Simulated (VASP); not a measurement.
# AlGa3As4 (Pmm2) in VASP: a series of runs

The runs below take AlGa3As4 through single point, with PBE.

Program: VASP 6.6.1. These are calculated values, not measurements. Logs are shortened: lines on timing, memory, paths and dates and some standing lists are left out, and cuts for length are marked.

### 1 The cell of the first run

It takes space group Pmm2 (No. 25, orthorhombic). The conventional cell has a = 4.063 Å, b = 8.122 Å, c = 5.733 Å, α = 90.00°, β = 90.00°, γ = 90.00°. Al (site symmetry mm2) has 4 As at 2.48 Å within 3.3 Å. Within 3.3 Å of As (site symmetry mm2) lie 2 Al at 2.48 Å and 2 Ga at 2.49 Å. As (site symmetry m) has 1 Al at 2.48 Å and 3 Ga at 2.49 Å within 3.3 Å. As (site symmetry mm2) has 4 Ga at 2.49 Å within 3.3 Å. Within 3.3 Å of Ga (site symmetry m) lie 4 As at 2.49 Å. Within 3.3 Å of Ga (site symmetry mm2) lie 4 As at 2.49 Å.

### 2 Single point, PBE

INCAR reads:

```
SYSTEM = AlGa3As4
ALGO = Normal
EDIFF = 1E-7
ENCUT = 520
GGA = PE
ISIF = 2
ISMEAR = 0
LASPH = .TRUE.
LCHARG = .FALSE.
LREAL = .FALSE.
LWAVE = .FALSE.
NBANDS = 41
NELM = 60
PREC = Accurate
SIGMA = 0.01
```

KPOINTS reads:

```
k-points
0
G
  6 4 4
  0 0 0
```

POSCAR reads:

```
AlGa3As4
1.0
    4.0634930194      0.0000000000      0.0000000000
    0.0000000000      8.1216926898      0.0000000000
    0.0000000000      0.0000000000      5.7329421789
Al As Ga
1 4 3
Direct
    0.0000000000      0.0000000000      0.0007493540
    0.5000000000      0.0000000000      0.2484710459
    0.0000000000      0.2492726746      0.7506776715
    0.5000000000      0.5000000000      0.2497903936
    0.0000000000      0.7507273254      0.7506776715
    0.5000000000      0.2500316646      0.5000598858
    0.0000000000      0.5000000000     -0.0004859083
    0.5000000000      0.7499683354      0.5000598858
```

Potentials or basis: VASP PAW PBE potentials, release 64 (Al, As, Ga_d).

Run with:

```console
cat potpaw_PBE.64/Al/POTCAR potpaw_PBE.64/As/POTCAR potpaw_PBE.64/Ga_d/POTCAR > POTCAR
mpirun -np 1 vasp_std > vasp.out
```

OUTCAR:

```text
SYSTEM = AlGa3As4
   EDIFF = 1E-7
   ENCUT = 520
   GGA = PE
   ISIF = 2
   ISMEAR = 0
   LASPH = .TRUE.
   LREAL = .FALSE.
   NELM = 60
   PREC = Accurate

 ion  position               nearest neighbor table
   1  0.000  0.000  0.001-   2 2.48   2 2.48   5 2.48   3 2.48
   2  0.500  0.000  0.248-   1 2.48   1 2.48   8 2.49   6 2.49
   3  0.000  0.249  0.751-   1 2.48   7 2.49   6 2.49   6 2.49
   4  0.500  0.500  0.250-   6 2.49   8 2.49   7 2.49   7 2.49
   5  0.000  0.751  0.751-   1 2.48   7 2.49   8 2.49   8 2.49
   6  0.500  0.250  0.500-   4 2.49   3 2.49   3 2.49   2 2.49
   7  0.000  0.500  1.000-   3 2.49   5 2.49   4 2.49   4 2.49
   8  0.500  0.750  0.500-   4 2.49   5 2.49   5 2.49   2 2.49

  LATTYP: Found a simple orthorhombic cell.
 ALAT       =     4.0634930194
 B/A-ratio  =     1.4108409074
 C/A-ratio  =     1.9986973402

  Lattice vectors:

 A1 = (  -4.0634930194,   0.0000000000,   0.0000000000)
 A2 = (   0.0000000000,   0.0000000000,   5.7329421789)
 A3 = (   0.0000000000,   8.1216926898,   0.0000000000)

Analysis of symmetry for initial positions (statically):
=====================================================================
 Subroutine PRICEL returns:
 Original cell was already a primitive cell.

 Routine SETGRP: Setting up the symmetry group for a
 simple orthorhombic supercell.

 Subroutine GETGRP returns: Found  4 space group operations
 (whereof  4 operations were pure point group operations)
 out of a pool of  8 trial point group operations.

The static configuration has the point symmetry C_2v.

Analysis of symmetry for dynamics (positions and initial velocities):
=====================================================================
 Subroutine PRICEL returns:
 Original cell was already a primitive cell.

 Routine SETGRP: Setting up the symmetry group for a
 simple orthorhombic supercell.

 Subroutine GETGRP returns: Found  4 space group operations
 (whereof  4 operations were pure point group operations)
 out of a pool of  8 trial point group operations.

The dynamic configuration has the point symmetry C_2v.

 Subroutine INISYM returns: Found  4 space group operations
 (whereof  4 operations are pure point group operations),
 and found     1 'primitive' translations

----------------------------------------------------------------------------------------
[... 108 lines left out ...]
   NSW    =      0    number of steps for IOM
   IBRION =     -1    ionic relax: 0-MD 1-quasi-New 2-CG
   NFREE  =      0    steps in history (QN), initial steepest desc. (CG)
   ISIF   =      2    stress and relaxation
   ISYM   =      2    0-nonsym 1-usesym 2-fastsym
   POTIM  = 0.5000    time-step for ionic-motion
   TEBEG  =    0.0;   TEEND  =   0.0 temperature during run
   PSTRESS=    0.0 pullay stress
   NELECT =      62.0000    total number of electrons
   NUPDOWN=      -1.0000    fix difference up-down
   EMIN   =  10.00;   EMAX   =-10.00  energy-range for DOS
   EFERMI =   0.00;   METHOD = LEGACY
   ISMEAR =     0;   SIGMA  =   0.01  broadening in eV -4-tet -1-fermi 0-gaus
   EFERMI_NEDOS =   21; number of points for ismear=-14 and -15
   IALGO  =     38    algorithm
   IMIX   =      4    mixing-type and parameters
     AMIX     =   0.40;   BMIX     =  1.00
     AMIX_MAG =   1.60;   BMIX_MAG =  1.00
  volume/ion in A,a.u.               =      23.65       159.60
  Fermi-wavevector in a.u.,A,eV,Ry     =   1.128663  2.132863 17.332184  1.273880
  Thomas-Fermi vector in A             =   2.265354
   LORBIT       =      0    0 simple, 1 ext, 2 COOP (PROOUT), +10 PAW based schemes
   GGA     = PE    functional components
   LHFCALC =     F    Hartree Fock is set to
   AEXX    =    0.0000 exact exchange contribution
   IVDW    =     0    specifies the selected vdW correction
   LEPSILON=     F    determine dielectric tensor
   LRPA    =     F    only Hartree local field effects (RPA)
 non-spin polarized calculation
 Gauss-broadening in eV      SIGMA  =   0.01
  energy-cutoff  :      520.00
  volume of cell :      189.20
 maximum number of plane-waves:      5120
   NGX = 15   NGY = 31   NGZ = 21

 number of electron      62.0000068 magnetization

 Free energy of the ion-electron system (eV)
  ---------------------------------------------------
  ext. energy  EPLUGINS =         0.00000000
  ---------------------------------------------------
  free energy    TOTEN  =       -34.18001158 eV

  energy without entropy =      -34.18001158  energy(sigma->0) =      -34.18001158

 E-fermi :   3.6140     XC(G=0):  -9.2567

 val. band max:        3.5148309899   @ k =   0.0000   0.0000   0.0000
 cond. band min:       4.0595006740   @ k =   0.0000   0.0000   0.0000
 fundamental gap:      0.5446696841
 Fermi energy:         3.6139606355

 k-point     1 :       0.0000    0.0000    0.0000
  band No.  band energies     occupation
      1     -11.1989      2.00000
      2     -11.1624      2.00000
      3     -11.1569      2.00000
      4     -11.1142      2.00000
      5     -11.1125      2.00000
      6     -11.1080      2.00000
[... 1045 lines left out ...]
     40       9.5686      0.00000
     41       9.5923      0.00000

 [... further k-points ...]

------------------------ aborting loop because EDIFF is reached ----------------------------------------

  FORCE on cell =-STRESS in cart. coord.  units (eV):
  Direction    XX          YY          ZZ          XY          YZ          ZX
  --------------------------------------------------------------------------------------
  -------------------------------------------------------------------------------------
  Total        0.2061149      0.1844268      0.1905026      0.0000000      0.0000000      0.0000000
  in kB        1.7454058      1.5617484      1.6131986      0.0000000      0.0000000      0.0000000
  external PRESSURE =       1.6401176 kB  Pullay stress =       0.0000000 kB

 VOLUME and BASIS-vectors are now :
 -----------------------------------------------------------------------------
  energy-cutoff  :      520.00
  volume of cell :      189.20
      direct lattice vectors                 reciprocal lattice vectors
     4.063493019  0.000000000  0.000000000     0.246093692  0.000000000  0.000000000
     0.000000000  8.121692690  0.000000000     0.000000000  0.123127042  0.000000000
     0.000000000  0.000000000  5.732942179     0.000000000  0.000000000  0.174430505

 POSITION                                       TOTAL-FORCE (eV/Angst)
 -----------------------------------------------------------------------------------
      0.00000      0.00000      0.00430        -0.000000      0.000000      0.000245
      2.03175      0.00000      1.42447        -0.000000      0.000000     -0.003385
      0.00000      2.02452      4.30359         0.000000     -0.003056      0.000168
      2.03175      4.06085      1.43203        -0.000000      0.000000     -0.002291
      0.00000      6.09718      4.30359        -0.000000      0.003056      0.000168
      2.03175      2.03068      2.86681        -0.000000      0.000346      0.001286
      0.00000      4.06085      5.73016        -0.000000      0.000000      0.002524
      2.03175      6.09101      2.86681        -0.000000     -0.000346      0.001286
 -----------------------------------------------------------------------------------
    total drift:                                0.000000      0.000000      0.000087

  FREE ENERGIE OF THE ION-ELECTRON SYSTEM (eV)
  ---------------------------------------------------
  free  energy   TOTEN  =       -34.1800115825 eV

  energy  without entropy=      -34.1800115825  energy(sigma->0) =      -34.18001158
```

stdout:

```text
POSCAR found type information on POSCAR AlAsGa
 POSCAR found :  3 types and       8 ions
 scaLAPACK will be used
 LDA part: xc-table for (Slater+PW92), standard interpolation
 POSCAR, INCAR and KPOINTS ok, starting setup
 FFT: planning ... GRIDC
 FFT: planning ... GRID_SOFT
 FFT: planning ... GRID
 WAVECAR not read
 entering main loop
```

Wall time 8.4 min (1 thread of Intel Xeon 8259CL, shared host); peak memory 0.42 GiB.

What came out:

```yaml
Free_energy: -34.1800 eV
Pressure: 0.2 GPa
Largest_force: 0.003 eV/Å
Band_gap_on_the_k_mesh: 0.54 eV
```

Forces in eV/Å, atoms in the order of the input:
```
Al   0.000  0.000  0.000
As   0.000  0.000 -0.003
As   0.000 -0.003  0.000
As   0.000  0.000 -0.002
As   0.000  0.003  0.000
Ga   0.000  0.000  0.001
Ga   0.000  0.000  0.003
Ga   0.000  0.000  0.001
```

### 3 Single point, PBE (24.36 Å³/atom)

This run uses another cell than the first one, of 24.36 Å³/atom.

INCAR reads:

```
SYSTEM = AlGa3As4
PREC     = Accurate       ! precision mode
ENCUT    = 520            ! plane-wave cutoff, eV
EDIFF    = 1E-6           ! SCF threshold, eV
ISMEAR   = 0              ! smearing method
SIGMA    = 0.01           ! smearing width, eV
LREAL    = .False.        ! projectors in reciprocal space
LASPH    = .True.         ! aspherical terms in the spheres
NELM     = 60             ! most SCF steps
ALGO     = Normal         ! electronic algorithm
ISIF     = 2              ! what is computed and relaxed
LWAVE    = .False.        ! write WAVECAR
LCHARG   = .False.        ! write CHGCAR
GGA      = PE             ! functional
NBANDS   = 41             ! bands
```

KPOINTS reads:

```
Automatic mesh
0
Gamma
  6 4 4
  0 0 0
```

Edit POSCAR of step 2 so:

```diff
@@ -2,5 +2,5 @@
 1.0
-    4.0634930194      0.0000000000      0.0000000000
-    0.0000000000      8.1216926898      0.0000000000
-    0.0000000000      0.0000000000      5.7329421789
+    4.1037282402      0.0000000000      0.0000000000
+    0.0000000000      8.2021107187      0.0000000000
+    0.0000000000      0.0000000000      5.7897076743
 Al As Ga
```

Potentials or basis: VASP PAW PBE potentials, release 64 (Al, As, Ga_d).

Run with:

```console
cat potpaw_PBE.64/Al/POTCAR potpaw_PBE.64/As/POTCAR potpaw_PBE.64/Ga_d/POTCAR > POTCAR
mpirun -np 1 vasp_std > vasp.out
```

Wall time 6.8 min (1 thread of Intel Xeon 8259CL, shared host); peak memory 0.45 GiB.

The run converged. Its results:

```
Free energy            : -34.1540 eV
Pressure               : -1.6 GPa
Largest force          : 0.014 eV/Å
Band gap on the k mesh : 0.34 eV
```

Forces on the atoms (eV/Å):
```
Al   0.000  0.000  0.000
As   0.000  0.000 -0.014
As   0.000 -0.009  0.005
As   0.000  0.000 -0.001
As   0.000  0.009  0.005
Ga   0.000  0.000  0.002
Ga   0.000  0.000  0.002
Ga   0.000  0.000  0.002
```

Levels at points of the mesh, in eV from the valence-band top:
| k point | band 27 | band 28 | band 29 | band 30 | band 31 | band 32 | band 33 | band 34 | band 35 | band 36 |
| --- | --- | --- | --- | --- | --- | --- | --- | --- | --- | --- |
| (0.00, 0.00, 0.00) | -1.07 | -1.02 | -0.01 | 0.00 | 0.00 | 0.34 | 1.59 | 1.80 | 2.64 | 2.86 |
| (0.50, 0.00, 0.00) | -2.32 | -2.31 | -2.31 | -1.06 | -1.02 | 1.59 | 1.59 | 1.59 | 1.93 | 2.65 |
| (0.00, 0.50, 0.00) | -1.95 | -1.19 | -1.11 | -0.31 | -0.16 | 1.95 | 2.03 | 2.09 | 2.45 | 3.99 |
| (0.50, 0.50, 0.00) | -2.63 | -2.16 | -2.14 | -2.13 | -2.12 | 2.57 | 2.59 | 2.63 | 2.88 | 3.06 |
| (0.00, 0.00, 0.50) | -1.41 | -1.00 | -0.98 | -0.94 | -0.94 | 0.84 | 1.20 | 2.02 | 2.33 | 3.18 |
| (0.50, 0.00, 0.50) | -2.90 | -1.00 | -0.98 | -0.94 | -0.94 | 0.84 | 1.27 | 4.36 | 4.47 | 4.48 |
| (0.00, 0.50, 0.50) | -1.43 | -1.36 | -1.21 | -1.19 | -1.19 | 2.04 | 2.07 | 2.14 | 2.64 | 4.05 |
| (0.50, 0.50, 0.50) | -2.73 | -1.69 | -1.67 | -1.64 | -1.62 | 2.75 | 2.88 | 2.90 | 3.41 | 4.09 |

### 4 Single point, PBE (25.07 Å³/atom)

This run uses another cell than the first one, of 25.07 Å³/atom.

INCAR reads:

```
SYSTEM = AlGa3As4
ALGO = Normal ; EDIFF = 1E-6
ENCUT = 520 ; GGA = PE
ISIF = 2 ; ISMEAR = 0
LASPH = .True. ; LCHARG = .False.
LREAL = .False. ; LWAVE = .False.
NBANDS = 41 ; NELM = 80
PREC = Accurate ; SIGMA = 0.01
```

KPOINTS reads:

```
k-points
0
Gamma
  6 4 4
  0 0 0
```

Edit POSCAR of step 3 so:

```diff
@@ -2,5 +2,5 @@
 1.0
-    4.1037282402      0.0000000000      0.0000000000
-    0.0000000000      8.2021107187      0.0000000000
-    0.0000000000      0.0000000000      5.7897076743
+    4.1431895864      0.0000000000      0.0000000000
+    0.0000000000      8.2809820063      0.0000000000
+    0.0000000000      0.0000000000      5.8453813558
 Al As Ga
```

Run with:

```console
cat potpaw_PBE.64/Al/POTCAR potpaw_PBE.64/As/POTCAR potpaw_PBE.64/Ga_d/POTCAR > POTCAR
mpirun -np 1 vasp_std > vasp.out
```

Wall time 6.6 min (1 thread of Intel Xeon 8259CL, shared host); peak memory 0.45 GiB.

Results (log left out):

* Free energy: -34.0710 eV
* Pressure: -3.1 GPa
* Largest force: 0.025 eV/Å
* Band gap on the k mesh: 0.14 eV

Forces in eV/Å, atoms in the order of the input:
```
Al   0.000  0.000 -0.001
As   0.000  0.000 -0.025
As   0.000 -0.015  0.010
As   0.000  0.000  0.000
As   0.000  0.015  0.010
Ga   0.000 -0.001  0.002
Ga   0.000  0.000  0.003
Ga   0.000  0.001  0.002
```

Levels at points of the mesh, in eV from the valence-band top:
```tsv
k point	band 27	band 28	band 29	band 30	band 31	band 32	band 33	band 34	band 35	band 36
(0.00, 0.00, 0.00)	-1.04	-0.98	0.00	0.00	0.00	0.14	1.63	1.80	2.56	2.79
(0.50, 0.00, 0.00)	-2.23	-2.23	-2.22	-1.02	-0.98	1.60	1.63	1.64	1.92	2.57
(0.00, 0.50, 0.00)	-1.87	-1.14	-1.06	-0.30	-0.16	1.90	1.92	2.09	2.34	3.95
(0.50, 0.50, 0.00)	-2.53	-2.08	-2.06	-2.06	-2.04	2.54	2.59	2.62	2.88	3.04
(0.00, 0.00, 0.50)	-1.35	-0.96	-0.94	-0.91	-0.90	0.77	1.12	2.02	2.33	3.09
(0.50, 0.00, 0.50)	-2.79	-0.97	-0.94	-0.90	-0.90	0.77	1.19	4.22	4.43	4.47
(0.00, 0.50, 0.50)	-1.39	-1.31	-1.16	-1.14	-1.14	1.96	1.99	2.05	2.56	4.01
(0.50, 0.50, 0.50)	-2.64	-1.63	-1.61	-1.57	-1.56	2.66	2.79	2.80	3.32	4.09
```

Caveat: the cell stands under tension.

### 5 Summary

| cell | gap on the mesh (eV) | pressure (GPa) | largest force (eV/Å) |
| --- | --- | --- | --- |
| a = 4.063, b = 8.122, c = 5.733 Å, 8 atoms | 0.54 | 0.2 | - |
| a = 4.104, b = 8.202, c = 5.790 Å, 8 atoms | 0.34 | -1.6 | 0.01 |
| a = 4.143, b = 8.281, c = 5.845 Å, 8 atoms | 0.14 | -3.1 | 0.03 |

Alike in all rows: task single point; level PBE; potentials or basis VASP PAW PBE potentials, release 64 (Al, As, Ga_d); no spin polarisation; k mesh 6 × 4 × 4; cutoff (eV) 520; smearing gaussian 0.01 eV.

Caveats: the cell stands under tension (at least some runs).

Absolute energies hang on the potentials; compare differences alone.
